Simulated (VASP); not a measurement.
# InGaN2 (P3m1) in VASP: notebook, part 2 of 2

VASP 6.6.1.

## 4. Single point, PBEsol

This run uses another cell than the first one, of 14.07 Å³/atom.

Input file INCAR:

```
SYSTEM = InGaN2
ALGO = Normal
EDIFF = 1E-6
ENCUT = 600
GGA = PS
GGA_COMPAT = .FALSE.
ISIF = 2
ISMEAR = 0
LASPH = .TRUE.
LCHARG = .FALSE.
LREAL = .FALSE.
LWAVE = .FALSE.
NBANDS = 26
NELM = 120
PREC = Accurate
SIGMA = 0.05
```

Input file KPOINTS:

```
k-points
0
G
  6 6 4
  0 0 0
```

Input file POSCAR:

```
InGaN2
1.0
    3.4219499200      0.0000000000      0.0000000000
   -1.7109749600      2.9634958000      0.0000000000
    0.0000000000      0.0000000000      5.5516130000
In Ga N
1 1 2
Direct
    0.0000000000      0.0000000000      0.9984020000
    0.6666666667      0.3333333333      0.4953560000
    0.6666666667      0.3333333333      0.1456170000
    0.0000000000      0.0000000000      0.6022240000
```

Potentials or basis: VASP PAW PBE potentials, release 64 (In_d, Ga_d, N).

On the command line:

```
> cat potpaw_PBE.64/In_d/POTCAR potpaw_PBE.64/Ga_d/POTCAR potpaw_PBE.64/N/POTCAR > POTCAR
> mpirun -np 1 vasp_std > vasp.out
```

OUTCAR:

```text
SYSTEM = InGaN2
   EDIFF = 1E-6
   ENCUT = 600
   GGA = PS
   ISIF = 2
   ISMEAR = 0
   LASPH = .TRUE.
   LREAL = .FALSE.
   NELM = 120
   PREC = Accurate

 ion  position               nearest neighbor table
   1  0.000  0.000  0.998-   3 2.14   3 2.14   3 2.14   4 2.20   2 3.39   2 3.39   2 3.39   2 3.42
                             2 3.42   2 3.42
   2  0.667  0.333  0.495-   3 1.94   4 2.06   4 2.06   4 2.06   1 3.39   1 3.39   1 3.39   1 3.42
                             1 3.42   1 3.42
   3  0.667  0.333  0.146-   2 1.94   1 2.14   1 2.14   1 2.14
   4  0.000  0.000  0.602-   2 2.06   2 2.06   2 2.06   1 2.20

  LATTYP: Found a hexagonal cell.
 ALAT       =     3.4219499200
 C/A-ratio  =     1.6223536667

  Lattice vectors:

 A1 = (   3.4219499200,   0.0000000000,   0.0000000000)
 A2 = (  -1.7109749600,   2.9634958000,   0.0000000000)
 A3 = (   0.0000000000,   0.0000000000,   5.5516130000)

Analysis of symmetry for initial positions (statically):
=====================================================================
 Subroutine PRICEL returns:
[... 173 lines left out ...]
  energy without entropy =      -24.34035295  energy(sigma->0) =      -24.34039640

 E-fermi :   5.5509     XC(G=0): -11.1365

 val. band max:        5.4776883986   @ k =   0.0000   0.0000   0.0000
 cond. band min:       5.6134404446   @ k =   0.0000   0.0000   0.0000
 fundamental gap:      0.1357520459
 Fermi energy:         5.5508857462

 k-point     1 :       0.0000    0.0000    0.0000
  band No.  band energies     occupation
      1      -9.5009      2.00000
      2      -9.2596      2.00000
      3      -8.1200      2.00000
      4      -8.1200      2.00000
      5      -8.0393      2.00000
      6      -7.9825      2.00000
[... 685 lines left out ...]
     25      16.9974      0.00000
     26      17.2459      0.00000

------------------------ aborting loop because EDIFF is reached ----------------------------------------

  FORCE on cell =-STRESS in cart. coord.  units (eV):
  Direction    XX          YY          ZZ          XY          YZ          ZX
  --------------------------------------------------------------------------------------
  -------------------------------------------------------------------------------------
  Total       -2.6533598     -2.6533602     -2.0053327     -0.0000000      0.0000000     -0.0000000
  in kB      -75.5108878    -75.5109000    -57.0689484     -0.0000000      0.0000000     -0.0000000
  external PRESSURE =     -69.3635788 kB  Pullay stress =       0.0000000 kB

 VOLUME and BASIS-vectors are now :
 -----------------------------------------------------------------------------
  energy-cutoff  :      600.00
  volume of cell :       56.30
      direct lattice vectors                 reciprocal lattice vectors
     3.421949920  0.000000000  0.000000000     0.292231045  0.168719659  0.000000000
    -1.710974960  2.963495800  0.000000000     0.000000000  0.337439317  0.000000000
     0.000000000  0.000000000  5.551613000     0.000000000  0.000000000  0.180127830

 POSITION                                       TOTAL-FORCE (eV/Angst)
 -----------------------------------------------------------------------------------
      0.00000      0.00000      5.54274         0.000000      0.000000      0.113270
      1.71097      0.98783      2.75002        -0.000000      0.000000      0.003581
      1.71097      0.98783      0.80841         0.000000     -0.000000     -0.130990
      0.00000      0.00000      3.34331        -0.000000      0.000000      0.014139
 -----------------------------------------------------------------------------------
    total drift:                               -0.000001      0.000003     -0.000244

  FREE ENERGIE OF THE ION-ELECTRON SYSTEM (eV)
  ---------------------------------------------------
  free  energy   TOTEN  =       -24.3404398507 eV

  energy  without entropy=      -24.3403529478  energy(sigma->0) =      -24.34039640
```

OSZICAR:

```text
N       E                     dE             d eps       ncg     rms          rms(c)
DAV:   1     0.337760400067E+03    0.33776E+03   -0.18773E+04  1272   0.239E+03
DAV:   2     0.216793362241E+02   -0.31608E+03   -0.30068E+03  1304   0.511E+02
DAV:   3    -0.258605393001E+02   -0.47540E+02   -0.46499E+02  1476   0.171E+02
DAV:   4    -0.280257882198E+02   -0.21652E+01   -0.21502E+01  1498   0.383E+01
DAV:   5    -0.281068405636E+02   -0.81052E-01   -0.80947E-01  1754   0.725E+00    0.119E+01
DAV:   6    -0.243544327541E+02    0.37524E+01   -0.10683E+01  2180   0.489E+01    0.617E+00
DAV:   7    -0.243884893189E+02   -0.34057E-01   -0.13139E+00  1354   0.936E+00    0.283E+00
DAV:   8    -0.243512620177E+02    0.37227E-01   -0.12234E-01  1916   0.344E+00    0.102E+00
DAV:   9    -0.243402448887E+02    0.11017E-01   -0.17647E-02  2024   0.214E+00    0.215E-01
DAV:  10    -0.243402653383E+02   -0.20450E-04   -0.22668E-03  1532   0.416E-01    0.135E-01
DAV:  11    -0.243404802337E+02   -0.21490E-03   -0.87604E-04  1908   0.277E-01    0.652E-02
DAV:  12    -0.243404353494E+02    0.44884E-04   -0.16415E-04  1994   0.167E-01    0.224E-02
DAV:  13    -0.243404400385E+02   -0.46891E-05   -0.40001E-05  1332   0.466E-02    0.866E-03
DAV:  14    -0.243404398507E+02    0.18790E-06   -0.20787E-06  1188   0.138E-02
   1 F= -.24340440E+02 E0= -.24340396E+02  d E =-.869029E-04
```

stdout:

```text
POSCAR found type information on POSCAR InGaN
 POSCAR found :  3 types and       4 ions
 scaLAPACK will be used
 -----------------------------------------------------------------------------
|                                                                             |
|                                                                             |
|     You enforced a specific xc type in the INCAR file but a different       |
|     I HOPE YOU KNOW WHAT YOU ARE DOING!                                     |
|                                                                             |
 -----------------------------------------------------------------------------

 LDA part: xc-table for (Slater+PW92), standard interpolation
 POSCAR, INCAR and KPOINTS ok, starting setup
 FFT: planning ... GRIDC
 FFT: planning ... GRID_SOFT
 FFT: planning ... GRID
 WAVECAR not read
 entering main loop
```

Wall time 44 s (1 thread of Intel Xeon 8481C, shared host); peak memory 0.21 GiB.

What came out:

| Property | Result |
| --- | --- |
| Free energy | -24.3404 eV |
| Pressure | -6.9 GPa |
| Largest force | 0.131 eV/Å |
| Band gap on the k mesh | 0.14 eV |

Forces on the atoms (eV/Å):
```
In   0.000  0.000  0.113
Ga   0.000  0.000  0.004
N    0.000  0.000 -0.131
N    0.000  0.000  0.014
```

Caveat: the cell stands under tension; semilocal functionals underestimate gaps, and a narrow one can read as zero; the PAW data sets were made with another functional, which shifts forces and pressure a little; spin-orbit coupling is left out, which moves the levels of the heavy elements.

## 5. Overview

```tsv
cell	gap on the mesh (eV)	pressure (GPa)	largest force (eV/Å)
a = 3.411, b = 3.411, c = 5.552 Å, angles 90.0, 90.0, 120.0°, 4 atoms	0.16	-6.1	0.09
a = 3.377, b = 3.377, c = 5.552 Å, angles 90.0, 90.0, 120.0°, 4 atoms	0.22	-3.5	0.10
a = 3.422, b = 3.422, c = 5.552 Å, angles 90.0, 90.0, 120.0°, 4 atoms	0.14	-6.9	0.13
```

Alike in all rows: task single point; level PBEsol; potentials or basis VASP PAW PBE potentials, release 64 (In_d, Ga_d, N); no spin polarisation; k mesh 6 × 6 × 4; cutoff (eV) 600; smearing gaussian 0.05 eV.

Caveats: the cell stands under tension; semilocal functionals underestimate gaps, and a narrow one can read as zero; the PAW data sets were made with another functional, which shifts forces and pressure a little; spin-orbit coupling is left out, which moves the levels of the heavy elements.

Absolute energies hang on the potentials; compare differences alone.
